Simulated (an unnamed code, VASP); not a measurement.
Lu: VASP beside the unnamed code

The input INCAR:

```
SYSTEM = Lu
ALGO     = Normal         ! electronic algorithm
EDIFF    = 1E-8           ! SCF threshold, eV
ENCUT    = 520            ! plane-wave cutoff, eV
GGA      = PE             ! functional
ISIF     = 2              ! what is computed and relaxed
ISMEAR   = -1             ! smearing method
LASPH    = .TRUE.         ! aspherical terms in the spheres
LCHARG   = .FALSE.        ! write CHGCAR
LEFG     = .TRUE.       
LREAL    = .FALSE.        ! projectors in reciprocal space
LWAVE    = .FALSE.        ! write WAVECAR
NBANDS   = 32             ! bands
NELM     = 80             ! most SCF steps
PREC     = Accurate       ! precision mode
SIGMA    = 0.03           ! smearing width, eV
```

File KPOINTS:

```
k-points
0
G
  12 12 7
  0 0 0
```

POSCAR

```
Lu
1.0
    3.5180521701      0.0000000000      0.0000000000
   -1.7590260851      3.0467225512      0.0000000000
    0.0000000000      0.0000000000      5.4460843400
Lu
2
Direct
    0.3333333333      0.6666666667      0.2500000000
    0.6666666667      0.3333333333      0.7500000000
```

Input for the unnamed code:

```yaml
crystal:
  lattice:
    - [3.5180521701, 0.0, 0.0]
    - [-1.7590260851, 3.0467225512, 0.0]
    - [0.0, 0.0, 5.44608434]
  atoms:
    - { symbol: Lu, position: [0.3333333333, 0.6666666667, 0.25] }
    - { symbol: Lu, position: [0.6666666667, 0.3333333333, 0.75] }
kpoints:
  mp_grid: { grid: [12, 12, 7] }
  band_path:
    path:
      - [0.0, 0.0, 0.0]
      - [0.5, 0.0, 0.0]
      - [0.3333333333, 0.3333333333, 0.0]
      - [0.0, 0.0, 0.0]
      - [0.0, 0.0, 0.5]
      - [0.5, 0.0, 0.5]
      - [0.3333333333, 0.3333333333, 0.5]
      - [0.0, 0.0, 0.5]
      - [0.5, 0.0, 0.5]
    npoints: 5
scf:
  occupations: { method: fermi_dirac, width: 0.03 }
hamiltonian:
  xc: pbe
  pseudopotentials: { kind: paw }
output:
  forces: true
  stress: true
  eigenvalues: true
  efg: { contact_densities: true }
```

Alike in both runs: task electric field gradients; functional PBE; k mesh 12 × 12 × 7; occupations fermi-dirac, width 0.03 eV; no spin polarisation.

|  | VASP | unnamed code |
| --- | --- | --- |
| version | VASP 6.6.1 | unnamed code |
| potentials or method | VASP PAW PBE potentials, release 64 (Lu) | PAW with the unnamed code's default frozen-core files, scalar-relativistic |
| plane-wave cutoff (eV) | 520 | 420 |
| valence electrons in the cell | 50 | 50 |

VASP gave:

```
pressure (GPa)                                                : 0.0
traceless stress, the component that is largest in VASP (GPa) : 0.27
size of Vzz on the site where it differs most (V/Å²)          : 79.5
```

**Question.** What did the unnamed code give for the same quantities?

**Answer.** Pressure (GPa): -0.1; traceless stress, the component that is largest in VASP (GPa): 0.27; size of Vzz on the site where it differs most (V/Å²): 68.6.

Neither program's run includes spin-orbit coupling.

Run times:

- unnamed code: 17 s of wall time on 1 thread of an Arm Neoverse V1, started by `dft run input.yaml --threads 1 --pin off --max-ram 2048MiB --backend cpu --events-out ev --progress --plain --runs-dir out`.

Each run was timed once on a host shared with other jobs, which can slow it. A run may also have computed things that aren't shown. The unnamed code was a development build. These times show the scale of the cost.
